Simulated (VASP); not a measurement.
# VCu3S4: single point with LDA+U

Crystal: VCu3S4.

```
V Cu S
1.0
     5.37900    0.00000    0.00000
     0.00000    5.37900    0.00000
     0.00000    0.00000    5.37900
V Cu S
1 3 4
Direct
  0.00000 0.00000 0.00000
  0.50000 0.00000 0.00000
  0.00000 0.50000 0.00000
  0.00000 0.00000 0.50000
  0.23500 0.23500 0.23500
  0.23500 0.76500 0.76500
  0.76500 0.76500 0.23500
  0.76500 0.23500 0.76500
```

```yaml
Program: VASP 6.6.1
Task: single point
Functional: LDA
Potentials_or_basis: VASP PAW LDA potentials, release 64 (V_sv, Cu, S)
Cutoff: 600 eV
k_mesh: 4 × 4 × 4
Occupations: gaussian, width 0.05 eV
Spin: collinear spin, zero start
Starting_moments: "[0.0, 0.0, 0.0, 0.0, 0.0, 0.0, 0.0, 0.0] μB"
Hubbard_terms: V d U = 5.0 eV, Cu d U = 5.0 eV
Dipole_correction: no
Further_INCAR_settings: ALGO = Normal; EDIFF = 1e-06; NBANDS = 49
```

- Pressure: -2.5 GPa
- Largest force: 0.060 eV/Å
- Band gap on the k mesh: 1.52 eV (least direct gap 1.65 eV)
- Net moment: 0.00 μB per cell
- Valence electrons inside the program's atomic spheres: V 11.71; Cu 10.20; S 3.70

Forces in eV/Å, atoms in the order of the input:
```
V    0.000  0.000  0.000
Cu   0.000  0.000  0.000
Cu   0.000  0.000  0.000
Cu   0.000  0.000  0.000
S   -0.035 -0.035 -0.035
S   -0.035  0.035  0.035
S    0.035  0.035 -0.035
S    0.035 -0.035  0.035
```

Levels at points of the mesh, in eV from the valence-band top:
Spin up:
| k point | band 31 | band 32 | band 33 | band 34 | band 35 | band 36 | band 37 | band 38 | band 39 | band 40 |
| --- | --- | --- | --- | --- | --- | --- | --- | --- | --- | --- |
| (0.00, 0.00, 0.00) | -1.67 | -1.67 | -0.91 | -0.91 | -0.91 | 1.71 | 1.71 | 2.01 | 2.01 | 2.01 |
| (0.50, 0.00, 0.00) | -1.82 | -1.76 | -1.60 | -0.67 | -0.67 | 1.54 | 1.68 | 1.92 | 1.93 | 1.93 |
| (0.50, 0.50, 0.00) | -2.04 | -1.78 | -1.02 | -1.02 | -0.13 | 1.52 | 1.84 | 2.08 | 2.08 | 2.14 |
| (0.50, 0.50, 0.50) | -1.92 | -1.92 | 0.00 | 0.00 | 0.00 | 2.11 | 2.11 | 2.26 | 2.26 | 2.26 |
Spin down:
| k point | band 32 | band 33 | band 34 | band 35 | band 36 | band 37 | band 38 | band 39 |
| --- | --- | --- | --- | --- | --- | --- | --- | --- |
| (0.00, 0.00, 0.00) | -1.67 | -0.91 | -0.91 | -0.91 | 1.71 | 1.71 | 2.01 | 2.01 |
| (0.50, 0.00, 0.00) | -1.76 | -1.60 | -0.67 | -0.67 | 1.54 | 1.68 | 1.92 | 1.93 |
| (0.50, 0.50, 0.00) | -1.78 | -1.02 | -1.02 | -0.13 | 1.52 | 1.84 | 2.08 | 2.08 |
| (0.50, 0.50, 0.50) | -1.92 | 0.00 | 0.00 | 0.00 | 2.11 | 2.11 | 2.26 | 2.26 |

Eigenvalues of the final occupation matrices:
| site | spin | trace | eigenvalues |
| --- | --- | --- | --- |
| site 1 d | 1 | 1.56 | 0.20 0.20 0.39 0.39 0.39 |
| site 1 d | 2 | 1.56 | 0.20 0.20 0.39 0.39 0.39 |
| site 2 d | 1 | 4.70 | 0.92 0.93 0.95 0.95 0.95 |
| site 2 d | 2 | 4.70 | 0.92 0.93 0.95 0.95 0.95 |
| site 3 d | 1 | 4.70 | 0.92 0.93 0.95 0.95 0.95 |
| site 3 d | 2 | 4.70 | 0.92 0.93 0.95 0.95 0.95 |
| site 4 d | 1 | 4.70 | 0.92 0.93 0.95 0.95 0.95 |
| site 4 d | 2 | 4.70 | 0.92 0.93 0.95 0.95 0.95 |

Run time: 9.4 min on 1 thread of AMD EPYC 7R13 (shared host), peak memory 0.36 GiB.

Caveat: no moment was typed at the start, so none could form. A k mesh can miss the band edges.
